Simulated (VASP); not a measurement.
# Nd2Y2Cl (P-6m2) in VASP: single point with PBE

Aim: the single point of Nd2Y2Cl with PBE.

Program: VASP 6.6.1. These are calculated values, not measurements. Logs are shortened: lines on timing, memory, paths and dates and some standing lists are left out, and cuts for length are marked.

**1. The cell of the first run**

It takes space group P-6m2 (No. 187, hexagonal). The conventional cell has a = 5.741 Å, b = 5.741 Å, c = 6.454 Å, α = 90.00°, β = 90.00°, γ = 120.00°. Within 4.2 Å of Nd (site symmetry -6m2) lie 5 Y at 3.23 to 3.31 Å and 3 Cl at 3.31 Å. Within 4.2 Å of Nd (site symmetry -6m2) lie 5 Y at 3.23 to 3.31 Å. Within 4.2 Å of Y (site symmetry -6m2) lie 5 Nd at 3.23 to 3.31 Å and 3 Cl at 3.31 Å. Y (site symmetry -6m2) has 5 Nd at 3.23 to 3.31 Å within 4.2 Å. Within 4.4 Å of Cl (site symmetry -6m2) lie 3 Nd at 3.31 Å and 3 Y at 3.31 Å.

The cell was built from a structure type or drawn by symmetry, and may not be a known phase.

**2. Single point, PBE**

File INCAR:

```
PREC = Accurate
ENCUT = 500
EDIFF = 1E-6
ISMEAR = 0
SIGMA = 0.2
LREAL = F
LASPH = T
NELM = 200
ALGO = Normal
ISIF = 2
LWAVE = F
LCHARG = F
GGA = PE
NBANDS = 34
GGA_COMPAT = F
LMAXMIX = 6
```

File KPOINTS:

```
regular mesh
0
Gamma
  4 4 3
```

File POSCAR:

```
Nd2Y2Cl
1.0
    5.7408332518     -0.0000000034      0.0000000000
   -2.8704166230      4.9717074367      0.0000000000
    0.0000000000      0.0000000000      6.4538008201
Nd Y Cl
2 2 1
Direct
    0.3333333333      0.6666666667      0.5000000000
    0.0000000000      0.0000000000      0.0000000000
    0.0000000000      0.0000000000      0.5000000000
    0.3333333333      0.6666666667      0.0000000000
    0.6666666667      0.3333333333      0.5000000000
```

Potentials or basis: VASP PAW PBE potentials, release 64 (Nd_3, Y_sv, Cl), 4f in core.

Command:

```console
> cat potpaw_PBE.64/Nd_3/POTCAR potpaw_PBE.64/Y_sv/POTCAR potpaw_PBE.64/Cl/POTCAR > POTCAR
> mpirun -np 1 vasp_std > vasp.out
```

OUTCAR:

```text
PREC = Accurate
   ENCUT = 500
   EDIFF = 1E-6
   ISMEAR = 0
   LREAL = F
   LASPH = T
   NELM = 200
   ISIF = 2
   GGA = PE

 ion  position               nearest neighbor table
   1  0.333  0.667  0.500-   4 3.23   4 3.23   3 3.31   3 3.31   3 3.31
   2  0.000  0.000  0.000-   3 3.23   3 3.23   4 3.31   4 3.31   4 3.31
   3  0.000  0.000  0.500-   2 3.23   2 3.23   5 3.31   1 3.31   5 3.31   1 3.31   5 3.31   1 3.31

   4  0.333  0.667  0.000-   1 3.23   1 3.23   2 3.31   2 3.31   2 3.31
   5  0.667  0.333  0.500-   3 3.31   3 3.31   3 3.31

  LATTYP: Found a hexagonal cell.
 ALAT       =     5.7408332518
 C/A-ratio  =     1.1241923493

  Lattice vectors:

 A1 = (   5.7408332518,  -0.0000000034,   0.0000000000)
 A2 = (  -2.8704166230,   4.9717074367,   0.0000000000)
 A3 = (   0.0000000000,   0.0000000000,   6.4538008201)

Analysis of symmetry for initial positions (statically):
=====================================================================
 Subroutine PRICEL returns:
 Original cell was already a primitive cell.

 Routine SETGRP: Setting up the symmetry group for a
 hexagonal supercell.

 Subroutine GETGRP returns: Found 12 space group operations
 (whereof 12 operations were pure point group operations)
 out of a pool of 24 trial point group operations.

The static configuration has the point symmetry D_3h.

Analysis of symmetry for dynamics (positions and initial velocities):
=====================================================================
 Subroutine PRICEL returns:
 Original cell was already a primitive cell.

 Routine SETGRP: Setting up the symmetry group for a
 hexagonal supercell.

 Subroutine GETGRP returns: Found 12 space group operations
 (whereof 12 operations were pure point group operations)
 out of a pool of 24 trial point group operations.

The dynamic configuration has the point symmetry D_3h.

 Subroutine INISYM returns: Found 12 space group operations
 (whereof 12 operations are pure point group operations),
 and found     1 'primitive' translations

----------------------------------------------------------------------------------------

                                     Primitive cell

  volume of cell :     184.2027

  direct lattice vectors                    reciprocal lattice vectors
     5.740833252 -0.000000003  0.000000000     0.174190741  0.100569071  0.000000000
    -2.870416623  4.971707437  0.000000000     0.000000000  0.201138143  0.000000000
     0.000000000  0.000000000  6.453800820     0.000000000  0.000000000  0.154947453

  length of vectors
     5.740833252  5.740833252  6.453800820     0.201138143  0.201138143  0.154947453

  position of ions in fractional coordinates (direct lattice)
     0.333333333  0.666666667  0.500000000
     0.000000000  0.000000000  0.000000000
     0.000000000  0.000000000  0.500000000
     0.333333333  0.666666667  0.000000000
     0.666666667  0.333333333  0.500000000

  ion indices of the primitive-cell ions
   primitive index   ion index
                 1           1
                 2           2
                 3           3
                 4           4
                 5           5

----------------------------------------------------------------------------------------

 KPOINTS: regular mesh

Automatic generation of k-mesh.
 Grid dimensions read from file:
 generate k-points for:    4    4    3

 Generating k-lattice:

  Cartesian coordinates                     Fractional coordinates (reciprocal lattice)
     0.043547685  0.025142268  0.000000000     0.250000000 -0.000000000  0.000000000
     0.000000000  0.050284536  0.000000000     0.000000000  0.250000000  0.000000000
     0.000000000  0.000000000  0.051649151     0.000000000  0.000000000  0.333333333

  Length of vectors
     0.050284536  0.050284536  0.051649151

  Shift w.r.t. Gamma in fractional coordinates (k-lattice)
     0.000000000  0.000000000  0.000000000

 Subroutine IBZKPT returns following result:
 ===========================================

 Found      8 irreducible k-points:

 Following reciprocal coordinates:
            Coordinates               Weight
  0.000000  0.000000  0.000000      1.000000
  0.250000 -0.000000  0.000000      6.000000
  0.500000 -0.000000  0.000000      3.000000
  0.250000  0.250000  0.000000      6.000000
  0.000000  0.000000  0.333333      2.000000
  0.250000 -0.000000  0.333333     12.000000
  0.500000 -0.000000  0.333333      6.000000
  0.250000  0.250000  0.333333     12.000000
   k-points           NKPTS =      8   k-points in BZ     NKDIM =      8   number of bands    NBANDS=     34
   number of dos      NEDOS =    301   number of ions     NIONS =      5
   total plane-waves  NPLWV =  84672
   dimension x,y,z NGX =    42 NGY =   42 NGZ =   48
   dimension x,y,z NGXF=    84 NGYF=   84 NGZF=   96
   ions per type =               2   2   1
   NGX,Y,Z   is equivalent  to a cutoff of  12.16, 12.16, 12.36 a.u.
   NGXF,Y,Z  is equivalent  to a cutoff of  24.33, 24.33, 24.73 a.u.
 SYSTEM =  unknown system
   PREC   = accura    normal or accurate (medium, high low for compatibility)
   ISTART =      0    job   : 0-new  1-cont  2-samecut
   ICHARG =      2    charge: 1-file 2-atom 10-const
   ISPIN  =      1    spin polarized calculation?
   LNONCOLLINEAR =      F non collinear calculations
   LSORBIT =      F    spin-orbit coupling
   LASPH  =      T    aspherical Exc in radial PAW
   ENCUT  =  500.0 eV  36.75 Ry    6.06 a.u.  10.47 10.47 11.77*2*pi/ulx,y,z
   NELM   =    200;   NELMIN=  2; NELMDL= -5     # of ELM steps
   EDIFF  = 0.1E-05   stopping-criterion for ELM
   LREAL  =      F    real-space projection
   EDIFFG = 0.1E-04   stopping-criterion for IOM
   NSW    =      0    number of steps for IOM
   IBRION =     -1    ionic relax: 0-MD 1-quasi-New 2-CG
   NFREE  =      0    steps in history (QN), initial steepest desc. (CG)
   ISIF   =      2    stress and relaxation
   ISYM   =      2    0-nonsym 1-usesym 2-fastsym
   POTIM  = 0.5000    time-step for ionic-motion
   TEBEG  =    0.0;   TEEND  =   0.0 temperature during run
   PSTRESS=    0.0 pullay stress
   NELECT =      51.0000    total number of electrons
   NUPDOWN=      -1.0000    fix difference up-down
   EMIN   =  10.00;   EMAX   =-10.00  energy-range for DOS
   EFERMI =   0.00;   METHOD = LEGACY
   ISMEAR =     0;   SIGMA  =   0.20  broadening in eV -4-tet -1-fermi 0-gaus
   EFERMI_NEDOS =   21; number of points for ismear=-14 and -15
   IALGO  =     38    algorithm
   IMIX   =      4    mixing-type and parameters
     AMIX     =   0.40;   BMIX     =  1.00
     AMIX_MAG =   1.60;   BMIX_MAG =  1.00
  volume/ion in A,a.u.               =      36.84       248.61
  Fermi-wavevector in a.u.,A,eV,Ry     =   1.067004  2.016346 15.490211  1.138498
  Thomas-Fermi vector in A             =   2.202607
   LORBIT       =      0    0 simple, 1 ext, 2 COOP (PROOUT), +10 PAW based schemes
   GGA     = PE    functional components
   LHFCALC =     F    Hartree Fock is set to
   AEXX    =    0.0000 exact exchange contribution
   IVDW    =     0    specifies the selected vdW correction
   LEPSILON=     F    determine dielectric tensor
   LRPA    =     F    only Hartree local field effects (RPA)
 non-spin polarized calculation
 Gauss-broadening in eV      SIGMA  =   0.20
  energy-cutoff  :      500.00
  volume of cell :      184.20
 maximum number of plane-waves:      4703
 NGX is ok and might be reduce to    42
   NGX = 21   NGY = 21   NGZ = 23

 number of electron      50.9999999 magnetization

 Free energy of the ion-electron system (eV)
  ---------------------------------------------------
  ext. energy  EPLUGINS =         0.00000000
  ---------------------------------------------------
  free energy    TOTEN  =       -21.80542145 eV

  energy without entropy =      -21.65105679  energy(sigma->0) =      -21.72823912

 E-fermi :   2.4727     XC(G=0):  -8.7026

 val. band max:        2.4695528263   @ k =   0.5000  -0.0000   0.3333
 cond. band min:       2.4883482067   @ k =   0.2500   0.2500   0.0000
 fundamental gap:      0.0187953804
 Fermi energy:         2.4726558014

 k-point     1 :       0.0000    0.0000    0.0000
  band No.  band energies     occupation
      1     -40.8595      2.00000
      2     -40.6031      2.00000
      3     -35.7870      2.00000
      4     -35.6186      2.00000
      5     -20.9266      2.00000
      6     -20.9266      2.00000
[... 26 lines left out ...]
     33       4.4513      0.00000
     34       4.4728      0.00000

 k-point     2 :       0.2500   -0.0000    0.0000
  band No.  band energies     occupation
      1     -40.8593      2.00000
      2     -40.6029      2.00000
      3     -35.7876      2.00000
      4     -35.6192      2.00000
      5     -20.9296      2.00000
      6     -20.9209      2.00000
[... 26 lines left out ...]
     33       4.1271      0.00000
     34       4.5839      0.00000

 k-point     3 :       0.5000   -0.0000    0.0000
  band No.  band energies     occupation
      1     -40.8591      2.00000
      2     -40.6027      2.00000
      3     -35.7881      2.00000
      4     -35.6199      2.00000
      5     -20.9326      2.00000
      6     -20.9155      2.00000
[... 26 lines left out ...]
     33       4.5758      0.00000
     34       5.1440      0.00000

 k-point     4 :       0.2500    0.2500    0.0000
  band No.  band energies     occupation
      1     -40.8591      2.00000
      2     -40.6027      2.00000
      3     -35.7881      2.00000
      4     -35.6199      2.00000
      5     -20.9369      2.00000
      6     -20.9112      2.00000
[... 26 lines left out ...]
     33       4.6274      0.00000
     34       4.7228      0.00000

 k-point     5 :       0.0000    0.0000    0.3333
  band No.  band energies     occupation
      1     -40.8593      2.00000
      2     -40.6028      2.00000
      3     -35.7880      2.00000
      4     -35.6196      2.00000
      5     -20.9257      2.00000
      6     -20.9257      2.00000
[... 26 lines left out ...]
     33       4.3524      0.00000
     34       4.4723      0.00000

 k-point     6 :       0.2500   -0.0000    0.3333
  band No.  band energies     occupation
      1     -40.8591      2.00000
      2     -40.6026      2.00000
      3     -35.7886      2.00000
      4     -35.6202      2.00000
      5     -20.9286      2.00000
      6     -20.9203      2.00000
[... 26 lines left out ...]
     33       4.0352      0.00000
     34       4.6700      0.00000

 k-point     7 :       0.5000   -0.0000    0.3333
  band No.  band energies     occupation
      1     -40.8589      2.00000
      2     -40.6024      2.00000
      3     -35.7892      2.00000
      4     -35.6209      2.00000
      5     -20.9315      2.00000
      6     -20.9150      2.00000
[... 26 lines left out ...]
     33       4.0093      0.00000
     34       4.9543      0.00000

 k-point     8 :       0.2500    0.2500    0.3333
  band No.  band energies     occupation
      1     -40.8589      2.00000
      2     -40.6024      2.00000
      3     -35.7892      2.00000
      4     -35.6209      2.00000
      5     -20.9357      2.00000
      6     -20.9108      2.00000
[... 26 lines left out ...]
     33       4.3097      0.00000
     34       4.8249      0.00000

------------------------ aborting loop because EDIFF is reached ----------------------------------------

  FORCE on cell =-STRESS in cart. coord.  units (eV):
  Direction    XX          YY          ZZ          XY          YZ          ZX
  --------------------------------------------------------------------------------------
  -------------------------------------------------------------------------------------
  Total        0.4419599      0.4419599      0.2070857     -0.0000000      0.0000000     -0.0000000
  in kB        3.8441241      3.8441241      1.8012110     -0.0000000      0.0000000     -0.0000000
  external PRESSURE =       3.1631530 kB  Pullay stress =       0.0000000 kB

 VOLUME and BASIS-vectors are now :
 -----------------------------------------------------------------------------
  energy-cutoff  :      500.00
  volume of cell :      184.20
      direct lattice vectors                 reciprocal lattice vectors
     5.740833252 -0.000000003  0.000000000     0.174190741  0.100569071  0.000000000
    -2.870416623  4.971707437  0.000000000     0.000000000  0.201138143  0.000000000
     0.000000000  0.000000000  6.453800820     0.000000000  0.000000000  0.154947453

 POSITION                                       TOTAL-FORCE (eV/Angst)
 -----------------------------------------------------------------------------------
      0.00000      3.31447      3.22690        -0.000000      0.000000      0.000000
      0.00000      0.00000      0.00000         0.000000     -0.000000      0.000000
      0.00000      0.00000      3.22690        -0.000000     -0.000000      0.000000
      0.00000      3.31447      0.00000        -0.000000      0.000000      0.000000
      2.87042      1.65724      3.22690         0.000000     -0.000000      0.000000
 -----------------------------------------------------------------------------------
    total drift:                                0.000000     -0.000000     -0.000000

  FREE ENERGIE OF THE ION-ELECTRON SYSTEM (eV)
  ---------------------------------------------------
  free  energy   TOTEN  =       -21.8054214462 eV

  energy  without entropy=      -21.6510567887  energy(sigma->0) =      -21.72823912
```

It took 41 s on 1 thread of Intel Xeon 6975P-C (Granite Rapids), shared host; peak memory 0.3 GiB.

What came out:

| Property | Result |
| --- | --- |
| Free energy | -21.8054 eV |
| Pressure | 0.3 GPa |
| Band gap on the k mesh | zero (an odd number of electrons rules out a gap without spin polarisation) |

Stress tensor (GPa, compression positive):
```
0.38 0.00 0.00
0.00 0.38 0.00
0.00 0.00 0.18
```

Levels at points of the mesh, in eV from the Fermi level:
```csv
k point,band 22,band 23,band 24,band 25,band 26,band 27,band 28,band 29
"(0.00, 0.00, 0.00)",-0.95,-0.95,-0.78,-0.42,0.14,0.67,0.67,1.10
"(0.50, 0.00, 0.00)",-1.38,-1.35,-0.59,-0.49,0.08,0.12,0.15,0.27
```

Caveat: spin-orbit coupling is left out, which moves the levels of the heavy elements; the 4f electrons are frozen in the core, so they carry no moment and show no levels; an odd number of electrons without spin polarisation forces a metal; a magnetic or distorted state may lie lower; the run has no spin polarisation. Spin polarisation is off, so any magnetic state and its effect on volume and gap are missing.
